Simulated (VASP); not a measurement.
# In3GaAs4 (P3m1) in VASP: single point with PBE

Aim: the single point of In3GaAs4 with PBE.

All numbers are computed with VASP 6.6.1; they aren't measurements. Logs are shortened: lines on timing, memory, paths and dates and some standing lists are left out, and cuts for length are marked.

## (1) The cell of the first run

It takes space group P3m1 (No. 156, trigonal). The conventional cell has a = 4.288 Å, b = 4.288 Å, c = 14.136 Å, α = 90.00°, β = 90.00°, γ = 120.00°. Within 3.5 Å of In (site symmetry 3m) lie 4 As at 2.65 to 2.68 Å. In (site symmetry 3m) has 4 As at 2.65 to 2.69 Å within 3.5 Å. In (site symmetry 3m) has 4 As at 2.65 to 2.68 Å within 3.5 Å. Within 3.3 Å of Ga (site symmetry 3m) lie 4 As at 2.50 to 2.59 Å. As (site symmetry 3m) has 4 In at 2.65 to 2.68 Å within 3.5 Å. As (site symmetry 3m) has 1 Ga at 2.50 Å and 3 In at 2.65 Å within 3.3 Å. Within 3.4 Å of As (site symmetry 3m) lie 3 Ga at 2.59 Å and 1 In at 2.69 Å. Within 3.5 Å of As (site symmetry 3m) lie 4 In at 2.65 to 2.68 Å.

## (2) Single point, PBE

INCAR reads:

```
ALGO = Normal
EDIFF = 1E-6
ENCUT = 520
GGA = PE
ISIF = 2
ISMEAR = 0
LASPH = True
LCHARG = False
LREAL = False
LWAVE = False
NBANDS = 46
NELM = 80
PREC = Accurate
SIGMA = 0.1
```

KPOINTS reads:

```
k-points
0
Gamma
  12 12 4
```

POSCAR reads:

```
In3GaAs4
1.0
    4.2879821391      0.0000000000      0.0000000000
   -2.1439910696      3.7135014635      0.0000000000
    0.0000000000      0.0000000000     14.1359335253
In Ga As
3 1 4
Direct
    0.3333333333      0.6666666667      0.0001577120
    0.6666666667      0.3333333333      0.2563330195
    0.6666666667      0.3333333333      0.7441357939
    0.3333333333      0.6666666667      0.5003654280
    0.3333333333      0.6666666667      0.1894369305
    0.3333333333      0.6666666667      0.6774749321
    0.6666666667      0.3333333333      0.4466508188
    0.6666666667      0.3333333333      0.9334453250
```

Potentials or basis: VASP PAW PBE potentials, release 64 (In_d, Ga_d, As).

The run is started by

```bash
cat potpaw_PBE.64/In_d/POTCAR potpaw_PBE.64/Ga_d/POTCAR potpaw_PBE.64/As/POTCAR > POTCAR
mpirun -np 1 vasp_std > vasp.out
```

OUTCAR:

```text
EDIFF = 1E-6
   ENCUT = 520
   GGA = PE
   ISIF = 2
   ISMEAR = 0
   LASPH = True
   LREAL = False
   NELM = 80
   PREC = Accurate

 ion  position               nearest neighbor table
   1  0.333  0.667  0.000-   8 2.65   8 2.65   8 2.65   5 2.68
   2  0.667  0.333  0.256-   5 2.65   5 2.65   5 2.65   7 2.69
   3  0.667  0.333  0.744-   6 2.65   6 2.65   6 2.65   8 2.68
   4  0.333  0.667  0.500-   6 2.50   7 2.59   7 2.59   7 2.59
   5  0.333  0.667  0.189-   2 2.65   2 2.65   2 2.65   1 2.68
   6  0.333  0.667  0.677-   4 2.50   3 2.65   3 2.65   3 2.65
   7  0.667  0.333  0.447-   4 2.59   4 2.59   4 2.59   2 2.69
   8  0.667  0.333  0.933-   1 2.65   1 2.65   1 2.65   3 2.68

  LATTYP: Found a hexagonal cell.
 ALAT       =     4.2879821391
 C/A-ratio  =     3.2966400201

  Lattice vectors:

 A1 = (   4.2879821391,   0.0000000000,   0.0000000000)
 A2 = (  -2.1439910696,   3.7135014635,   0.0000000000)
 A3 = (   0.0000000000,   0.0000000000,  14.1359335253)

Analysis of symmetry for initial positions (statically):
=====================================================================
 Subroutine PRICEL returns:
 Original cell was already a primitive cell.

 Routine SETGRP: Setting up the symmetry group for a
 hexagonal supercell.

 Subroutine GETGRP returns: Found  6 space group operations
 (whereof  6 operations were pure point group operations)
 out of a pool of 24 trial point group operations.

The static configuration has the point symmetry C_3v.

Analysis of symmetry for dynamics (positions and initial velocities):
=====================================================================
 Subroutine PRICEL returns:
 Original cell was already a primitive cell.

 Routine SETGRP: Setting up the symmetry group for a
 hexagonal supercell.

 Subroutine GETGRP returns: Found  6 space group operations
 (whereof  6 operations were pure point group operations)
 out of a pool of 24 trial point group operations.

The dynamic configuration has the point symmetry C_3v.

 Subroutine INISYM returns: Found  6 space group operations
 (whereof  6 operations are pure point group operations),
[... 107 lines left out ...]
   NELM   =     80;   NELMIN=  2; NELMDL= -5     # of ELM steps
   EDIFF  = 0.1E-05   stopping-criterion for ELM
   LREAL  =      F    real-space projection
   EDIFFG = 0.1E-04   stopping-criterion for IOM
   NSW    =      0    number of steps for IOM
   IBRION =     -1    ionic relax: 0-MD 1-quasi-New 2-CG
   NFREE  =      0    steps in history (QN), initial steepest desc. (CG)
   ISIF   =      2    stress and relaxation
   ISYM   =      2    0-nonsym 1-usesym 2-fastsym
   POTIM  = 0.5000    time-step for ionic-motion
   TEBEG  =    0.0;   TEEND  =   0.0 temperature during run
   PSTRESS=    0.0 pullay stress
   NELECT =      72.0000    total number of electrons
   NUPDOWN=      -1.0000    fix difference up-down
   EMIN   =  10.00;   EMAX   =-10.00  energy-range for DOS
   EFERMI =   0.00;   METHOD = LEGACY
   ISMEAR =     0;   SIGMA  =   0.10  broadening in eV -4-tet -1-fermi 0-gaus
   EFERMI_NEDOS =   21; number of points for ismear=-14 and -15
   IALGO  =     38    algorithm
   IMIX   =      4    mixing-type and parameters
     AMIX     =   0.40;   BMIX     =  1.00
     AMIX_MAG =   1.60;   BMIX_MAG =  1.00
  volume/ion in A,a.u.               =      28.14       189.87
  Fermi-wavevector in a.u.,A,eV,Ry     =   1.119606  2.115749 17.055150  1.253518
  Thomas-Fermi vector in A             =   2.256247
   LORBIT       =      0    0 simple, 1 ext, 2 COOP (PROOUT), +10 PAW based schemes
   GGA     = PE    functional components
   LHFCALC =     F    Hartree Fock is set to
   AEXX    =    0.0000 exact exchange contribution
   IVDW    =     0    specifies the selected vdW correction
   LEPSILON=     F    determine dielectric tensor
   LRPA    =     F    only Hartree local field effects (RPA)
 non-spin polarized calculation
 Gauss-broadening in eV      SIGMA  =   0.10
  energy-cutoff  :      520.00
  volume of cell :      225.09
 maximum number of plane-waves:      6102
   NGX = 15   NGY = 15   NGZ = 53

 number of electron      72.0000011 magnetization

 Free energy of the ion-electron system (eV)
  ---------------------------------------------------
  ext. energy  EPLUGINS =         0.00000000
  ---------------------------------------------------
  free energy    TOTEN  =       -31.18998876 eV

  energy without entropy =      -31.18920497  energy(sigma->0) =      -31.18959687

 E-fermi :   3.9079     XC(G=0):  -8.9168

 val. band max:        3.8686088767   @ k =   0.0000   0.0000   0.0000
 cond. band min:       3.9606386982   @ k =   0.0000   0.0000   0.2500
 fundamental gap:      0.0920298216
 Fermi energy:         3.9079428869

 k-point     1 :       0.0000    0.0000    0.0000
  band No.  band energies     occupation
      1     -11.0377      2.00000
      2     -10.9959      2.00000
      3     -10.9959      2.00000
      4     -10.9563      2.00000
      5     -10.9563      2.00000
      6     -10.5869      2.00000
[... 1165 lines left out ...]
     45       8.0504      0.00000
     46       8.5630      0.00000

 [... further k-points ...]

------------------------ aborting loop because EDIFF is reached ----------------------------------------

  FORCE on cell =-STRESS in cart. coord.  units (eV):
  Direction    XX          YY          ZZ          XY          YZ          ZX
  --------------------------------------------------------------------------------------
  -------------------------------------------------------------------------------------
  Total        0.0973005      0.0973005      0.0903468     -0.0000000      0.0000000     -0.0000000
  in kB        0.6925712      0.6925712      0.6430760     -0.0000000      0.0000000     -0.0000000
  external PRESSURE =       0.6760728 kB  Pullay stress =       0.0000000 kB

 VOLUME and BASIS-vectors are now :
 -----------------------------------------------------------------------------
  energy-cutoff  :      520.00
  volume of cell :      225.09
      direct lattice vectors                 reciprocal lattice vectors
     4.287982139  0.000000000  0.000000000     0.233209927  0.134643814  0.000000000
    -2.143991070  3.713501464  0.000000000     0.000000000  0.269287628  0.000000000
     0.000000000  0.000000000 14.135933525     0.000000000  0.000000000  0.070741702

 POSITION                                       TOTAL-FORCE (eV/Angst)
 -----------------------------------------------------------------------------------
     -0.00000      2.47567      0.00223         0.000000      0.000000     -0.000298
      2.14399      1.23783      3.62351         0.000000      0.000000      0.001172
      2.14399      1.23783     10.51905        -0.000000      0.000000      0.001026
     -0.00000      2.47567      7.07313        -0.000000      0.000000     -0.001849
     -0.00000      2.47567      2.67787        -0.000000     -0.000000     -0.000367
     -0.00000      2.47567      9.57674         0.000000     -0.000000      0.005636
      2.14399      1.23783      6.31383         0.000000     -0.000000     -0.005405
      2.14399      1.23783     13.19512         0.000000     -0.000000      0.000084
 -----------------------------------------------------------------------------------
    total drift:                                0.000002     -0.000001     -0.000192

  FREE ENERGIE OF THE ION-ELECTRON SYSTEM (eV)
  ---------------------------------------------------
  free  energy   TOTEN  =       -31.1899887647 eV

  energy  without entropy=      -31.1892049696  energy(sigma->0) =      -31.18959687
```

Run time: 8.1 min. Hardware: 1 thread of Intel Xeon Platinum 8488C (Sapphire Rapids), shared host; peak memory 0.75 GiB.

What came out:

```
Free energy            : -31.1900 eV
Pressure               : 0.1 GPa
Largest force          : 0.006 eV/Å
Band gap on the k mesh : zero (filled and empty bands touch)
```

Forces in eV/Å, atoms in the order of the input:
```
In   0.000  0.000  0.000
In   0.000  0.000  0.001
In   0.000  0.000  0.001
Ga   0.000  0.000 -0.002
As   0.000  0.000  0.000
As   0.000  0.000  0.006
As   0.000  0.000 -0.005
As   0.000  0.000  0.000
```

Levels at points of the mesh, in eV from the Fermi level:
```csv
k point,band 32,band 33,band 34,band 35,band 36,band 37,band 38,band 39,band 40,band 41
"(0.00, 0.00, 0.00)",-0.64,-0.52,-0.52,-0.27,-0.04,-0.04,0.38,1.08,1.36,3.48
"(0.50, 0.00, 0.00)",-1.95,-1.82,-1.81,-1.66,-1.02,1.03,1.31,1.52,1.93,2.95
"(0.00, 0.00, 0.50)",-0.82,-0.27,-0.27,-0.17,-0.17,0.12,0.98,1.07,1.22,3.54
"(0.50, 0.00, 0.50)",-2.03,-1.71,-1.58,-1.31,-1.22,1.02,1.22,1.47,1.77,3.48
```

Caveat: semilocal functionals underestimate gaps, and a narrow one can read as zero; spin-orbit coupling is left out, which moves the levels of the heavy elements.

The gap in the log of VASP goes by the Fermi energy; the results here count the filled bands.